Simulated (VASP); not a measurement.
# B2Pd (F-43m) in VASP: single point with PBE

Aim: the single point of B2Pd with PBE.

Program: VASP 6.6.1. These are calculated values, not measurements. Logs are shortened: lines on timing, memory, paths and dates and some standing lists are left out, and cuts for length are marked.

## (1) The cell of the first run

Symmetry: F-43m, No. 216, cubic system. The conventional cell has a = 4.926 Å, b = 4.926 Å, c = 4.926 Å, α = 90.00°, β = 90.00°, γ = 90.00°. Within 2.8 Å of B (site symmetry -43m) lie 4 B at 2.13 Å and 6 Pd at 2.46 Å. B (site symmetry -43m) has 4 Pd at 2.13 Å and 4 B at 2.13 Å within 2.8 Å. Pd (site symmetry -43m) has 10 B at 2.13 to 2.46 Å within 2.8 Å.

## (2) Single point, PBE

File POSCAR:

```
B2Pd
1.0
    0.0000000000      2.4631729805      2.4631729805
    2.4631729805      0.0000000000      2.4631729805
    2.4631729805      2.4631729805      0.0000000000
B Pd
2 1
Direct
    0.2500000000      0.2500000000      0.2500000000
    0.0000000000      0.0000000000      0.0000000000
    0.7500000000      0.7500000000      0.7500000000
```

File INCAR.step1:

```
SYSTEM = B2Pd
PREC = Accurate
ENCUT = 420
EDIFF = 1E-6
ISMEAR = 0
SIGMA = 0.1
LREAL = .FALSE.
LASPH = .TRUE.
NELM = 120
ALGO = Normal
ISIF = 2
LWAVE = .FALSE.
LCHARG = .TRUE.
LMAXMIX = 4
GGA = PE
NBANDS = 15
GGA_COMPAT = .FALSE.
NEDOS = 2001
LORBIT = 11
```

File KPOINTS.step1:

```
regular mesh
0
G
  16 16 16
  0 0 0
```

File INCAR.step2:

```
SYSTEM = B2Pd
PREC = Accurate
ENCUT = 420
EDIFF = 1E-6
ISMEAR = -5
SIGMA = 0.1
LREAL = .FALSE.
LASPH = .TRUE.
NELM = 120
ALGO = Normal
ISIF = 2
LWAVE = .FALSE.
LCHARG = .FALSE.
LMAXMIX = 4
GGA = PE
LORBIT = 11
NEDOS = 1001
ICHARG = 11
GGA_COMPAT = .FALSE.
```

File KPOINTS.step2:

```
regular mesh
0
G
  24 24 24
  0 0 0
```

Potentials or basis: VASP PAW PBE potentials, release 64 (B, Pd).

On the command line:

```bash
cat potpaw_PBE.64/B/POTCAR potpaw_PBE.64/Pd/POTCAR > POTCAR
cp INCAR.step1 INCAR
cp KPOINTS.step1 KPOINTS
mpirun -np 1 vasp_std > vasp.out
cp INCAR.step2 INCAR
cp KPOINTS.step2 KPOINTS
mpirun -np 1 vasp_std > vasp.out
```

OUTCAR:

```text
SYSTEM = B2Pd
   PREC = Accurate
   ENCUT = 420
   EDIFF = 1E-6
   ISMEAR = -5
   LREAL = .FALSE.
   LASPH = .TRUE.
   NELM = 120
   ISIF = 2
   GGA = PE
   LORBIT = 11
   ICHARG = 11

 ion  position               nearest neighbor table
   1  0.250  0.250  0.250-   2 2.13   2 2.13   2 2.13   2 2.13   3 2.46   3 2.46   3 2.46   3 2.46
                             3 2.46   3 2.46
   2  0.000  0.000  0.000-   1 2.13   3 2.13   3 2.13   3 2.13   3 2.13   1 2.13   1 2.13   1 2.13

   3  0.750  0.750  0.750-   2 2.13   2 2.13   2 2.13   2 2.13   1 2.46   1 2.46   1 2.46   1 2.46
                             1 2.46   1 2.46

  LATTYP: Found a face centered cubic cell.
 ALAT       =     4.9263459610

  Lattice vectors:

 A1 = (   0.0000000000,   2.4631729805,   2.4631729805)
 A2 = (   2.4631729805,   0.0000000000,   2.4631729805)
 A3 = (   2.4631729805,   2.4631729805,   0.0000000000)

Analysis of symmetry for initial positions (statically):
=====================================================================
 Subroutine PRICEL returns:
 Original cell was already a primitive cell.

 Routine SETGRP: Setting up the symmetry group for a
 face centered cubic supercell.

 Subroutine GETGRP returns: Found 24 space group operations
 (whereof 24 operations were pure point group operations)
 out of a pool of 48 trial point group operations.

The static configuration has the point symmetry T_d .

Analysis of symmetry for dynamics (positions and initial velocities):
=====================================================================
 Subroutine PRICEL returns:
 Original cell was already a primitive cell.

 Routine SETGRP: Setting up the symmetry group for a
 face centered cubic supercell.

 Subroutine GETGRP returns: Found 24 space group operations
 (whereof 24 operations were pure point group operations)
 out of a pool of 48 trial point group operations.

The dynamic configuration has the point symmetry T_d .

 Subroutine INISYM returns: Found 24 space group operations
 (whereof 24 operations are pure point group operations),
 and found     1 'primitive' translations

----------------------------------------------------------------------------------------

                                     Primitive cell

  volume of cell :      29.8892

  direct lattice vectors                    reciprocal lattice vectors
     0.000000000  2.463172980  2.463172980    -0.202990210  0.202990210  0.202990210
     2.463172980  0.000000000  2.463172980     0.202990210 -0.202990210  0.202990210
     2.463172980  2.463172980  0.000000000     0.202990210  0.202990210 -0.202990210

  length of vectors
     3.483452635  3.483452635  3.483452635     0.351589357  0.351589357  0.351589357

  position of ions in fractional coordinates (direct lattice)
     0.250000000  0.250000000  0.250000000
     0.000000000  0.000000000  0.000000000
     0.750000000  0.750000000  0.750000000

  ion indices of the primitive-cell ions
   primitive index   ion index
                 1           1
                 2           2
                 3           3

----------------------------------------------------------------------------------------

 KPOINTS: regular mesh

Automatic generation of k-mesh.
 Grid dimensions read from file:
 generate k-points for:   24   24   24

 Generating k-lattice:

  Cartesian coordinates                     Fractional coordinates (reciprocal lattice)
    -0.008457925  0.008457925  0.008457925     0.041666667  0.000000000  0.000000000
     0.008457925 -0.008457925  0.008457925     0.000000000  0.041666667  0.000000000
     0.008457925  0.008457925 -0.008457925     0.000000000  0.000000000  0.041666667

  Length of vectors
     0.014649557  0.014649557  0.014649557

  Shift w.r.t. Gamma in fractional coordinates (k-lattice)
     0.000000000  0.000000000  0.000000000

 TETIRR: Found   1864 inequivalent tetrahedra from    82944

 Subroutine IBZKPT returns following result:
 ===========================================

 Found    413 irreducible k-points:

 Following reciprocal coordinates:
            Coordinates               Weight
  0.000000  0.000000  0.000000      1.000000
  0.041667  0.000000  0.000000      8.000000
  0.083333  0.000000  0.000000      8.000000
  0.125000  0.000000  0.000000      8.000000
  0.166667  0.000000  0.000000      8.000000
  0.208333  0.000000  0.000000      8.000000
[... 16 lines left out ...]
  0.416667  0.041667  0.000000     24.000000
  0.458333  0.041667  0.000000     24.000000
 [... further k-points ...]
   k-points           NKPTS =    413   k-points in BZ     NKDIM =    413   number of bands    NBANDS=     12
   number of dos      NEDOS =   1001   number of ions     NIONS =      3
   total plane-waves  NPLWV =  13824
   dimension x,y,z NGX =    24 NGY =   24 NGZ =   24
   dimension x,y,z NGXF=    48 NGYF=   48 NGZF=   48
   ions per type =               2   1
   NGX,Y,Z   is equivalent  to a cutoff of  11.45, 11.45, 11.45 a.u.
   NGXF,Y,Z  is equivalent  to a cutoff of  22.91, 22.91, 22.91 a.u.
 SYSTEM =  B2Pd
   PREC   = accura    normal or accurate (medium, high low for compatibility)
   ISTART =      0    job   : 0-new  1-cont  2-samecut
   ICHARG =     11    charge: 1-file 2-atom 10-const
   ISPIN  =      1    spin polarized calculation?
   LNONCOLLINEAR =      F non collinear calculations
   LSORBIT =      F    spin-orbit coupling
   LASPH  =      T    aspherical Exc in radial PAW
   ENCUT  =  420.0 eV  30.87 Ry    5.56 a.u.   5.82  5.82  5.82*2*pi/ulx,y,z
   NELM   =    120;   NELMIN=  2; NELMDL=  0     # of ELM steps
   EDIFF  = 0.1E-05   stopping-criterion for ELM
   LREAL  =      F    real-space projection
   EDIFFG = 0.1E-04   stopping-criterion for IOM
   NSW    =      0    number of steps for IOM
   IBRION =     -1    ionic relax: 0-MD 1-quasi-New 2-CG
   NFREE  =      0    steps in history (QN), initial steepest desc. (CG)
   ISIF   =      2    stress and relaxation
   ISYM   =      2    0-nonsym 1-usesym 2-fastsym
   POTIM  = 0.5000    time-step for ionic-motion
   TEBEG  =    0.0;   TEEND  =   0.0 temperature during run
   PSTRESS=    0.0 pullay stress
   NELECT =      16.0000    total number of electrons
   NUPDOWN=      -1.0000    fix difference up-down
   EMIN   =  10.00;   EMAX   =-10.00  energy-range for DOS
   EFERMI =   0.00;   METHOD = LEGACY
   ISMEAR =    -5;   SIGMA  =   0.10  broadening in eV -4-tet -1-fermi 0-gaus
   EFERMI_NEDOS =   21; number of points for ismear=-14 and -15
   IALGO  =     38    algorithm
   IMIX   =      4    mixing-type and parameters
     AMIX     =   0.40;   BMIX     =  1.00
     AMIX_MAG =   1.60;   BMIX_MAG =  1.00
  volume/ion in A,a.u.               =       9.96        67.23
  Fermi-wavevector in a.u.,A,eV,Ry     =   1.329260  2.511937 24.040569  1.766932
  Thomas-Fermi vector in A             =   2.458436
   LORBIT       =     11    0 simple, 1 ext, 2 COOP (PROOUT), +10 PAW based schemes
   GGA     = PE    functional components
   LHFCALC =     F    Hartree Fock is set to
   AEXX    =    0.0000 exact exchange contribution
   IVDW    =     0    specifies the selected vdW correction
   LEPSILON=     F    determine dielectric tensor
   LRPA    =     F    only Hartree local field effects (RPA)
 non-spin polarized calculation
 Fermi weights with tetrahedron method with Bloechl corrections
  energy-cutoff  :      420.00
  volume of cell :       29.89
 maximum number of plane-waves:       604

 number of electron      15.9999995 magnetization

 Free energy of the ion-electron system (eV)
  ---------------------------------------------------
  ext. energy  EPLUGINS =         0.00000000
  ---------------------------------------------------
  free energy    TOTEN  =       -16.58053055 eV

  energy without entropy =      -16.58053055  energy(sigma->0) =      -16.58053055

 E-fermi :   9.0939     XC(G=0): -12.4338

 val. band max:        9.1181632403   @ k =   0.5000   0.2083   0.0000
 cond. band min:       9.0596383751   @ k =  -0.1250   0.1667   0.0417
 fundamental gap:     -0.0585248651
 Fermi energy:         9.0939242800

 k-point     1 :       0.0000    0.0000    0.0000
  band No.  band energies     occupation
      1      -4.1111      2.00000
      2       3.0974      2.00000
      3       3.0974      2.00000
      4       3.0974      2.00000
      5       4.9140      2.00000
      6       4.9140      2.00000
      7       9.5722      0.00000
      8       9.5722      0.00000
      9       9.5722      0.00000
     10      12.6894      0.00000
     11      14.7320      0.00000
     12      14.7320      0.00000

 k-point     2 :       0.0417    0.0000    0.0000
  band No.  band energies     occupation
      1      -4.0822      2.00000
      2       3.0701      2.00000
      3       3.1036      2.00000
      4       3.1036      2.00000
      5       4.8883      2.00000
      6       4.8883      2.00000
      7       9.4905      0.00000
      8       9.6227      0.00000
      9       9.6227      0.00000
     10      12.7588      0.00000
     11      14.6703      0.00000
     12      14.7157      0.00000

 k-point     3 :       0.0833    0.0000    0.0000
  band No.  band energies     occupation
      1      -3.9958      2.00000
      2       2.9894      2.00000
      3       3.1194      2.00000
      4       3.1194      2.00000
      5       4.8208      2.00000
      6       4.8208      2.00000
      7       9.2651     -0.08374
      8       9.7653      0.00000
      9       9.7653      0.00000
     10      12.9394      0.00000
     11      14.5032      0.00000
     12      14.6670      0.00000
[... 286 lines left out ...]
 k-point    23 :       0.4167    0.0417    0.0000
  band No.  band energies     occupation
      1      -1.7708      2.00000
      2       1.0106      2.00000
      3       2.7453      2.00000
      4       2.7799      2.00000
      5       4.9726      2.00000
      6       5.1040      2.00000
      7       6.4555      2.00000
      8      10.7374      0.00000
      9      11.0064      0.00000
     10      11.8833      0.00000
     11      13.9355      0.00000
     12      14.0345      0.00000

 k-point    24 :       0.4583    0.0417    0.0000
  band No.  band energies     occupation
      1      -1.4418      2.00000
      2       0.7029      2.00000
      3       2.6966      2.00000
      4       2.7284      2.00000
      5       5.0857      2.00000
      6       5.1596      2.00000
      7       6.2797      2.00000
      8      10.7890      0.00000
      9      10.9101      0.00000
     10      11.7531      0.00000
     11      13.9434      0.00000
     12      14.0208      0.00000

 [... further k-points ...]
[... 5 lines left out ...]
  --------------------------------------------------------------------------------------
  -------------------------------------------------------------------------------------
  Total       -0.0515667     -0.0515667     -0.0515667      0.0000000     -0.0000000     -0.0000000
  in kB       -2.7641717     -2.7641717     -2.7641717      0.0000000     -0.0000000     -0.0000000
  external PRESSURE =      -2.7641717 kB  Pullay stress =       0.0000000 kB

 VOLUME and BASIS-vectors are now :
 -----------------------------------------------------------------------------
  energy-cutoff  :      420.00
  volume of cell :       29.89
      direct lattice vectors                 reciprocal lattice vectors
     0.000000000  2.463172980  2.463172980    -0.202990210  0.202990210  0.202990210
     2.463172980  0.000000000  2.463172980     0.202990210 -0.202990210  0.202990210
     2.463172980  2.463172980  0.000000000     0.202990210  0.202990210 -0.202990210

 POSITION                                       TOTAL-FORCE (eV/Angst)
 -----------------------------------------------------------------------------------
      1.23159      1.23159      1.23159        -0.000000     -0.000000     -0.000000
      0.00000      0.00000      0.00000         0.000000      0.000000      0.000000
      3.69476      3.69476      3.69476        -0.000000     -0.000000     -0.000000
 -----------------------------------------------------------------------------------
    total drift:                               -0.000001     -0.000001     -0.000001

  FREE ENERGIE OF THE ION-ELECTRON SYSTEM (eV)
  ---------------------------------------------------
  free  energy   TOTEN  =       -16.5805305525 eV

  energy  without entropy=      -16.5805305525  energy(sigma->0) =      -16.58053055

 total charge

# of ion       s       p       d       tot
------------------------------------------
    1        0.626   0.939   0.000   1.565
    2        0.636   1.082   0.000   1.719
    3        0.601   0.766   8.601   9.968
--------------------------------------------------
tot          1.863   2.787   8.601  13.251
```

Run time: 60 s. Hardware: 1 thread of Intel Xeon 8481C, shared host; peak memory 0.24 GiB.

What came out:

- Valence electrons inside the program's atomic spheres: B 1.56, 1.72; Pd 9.97
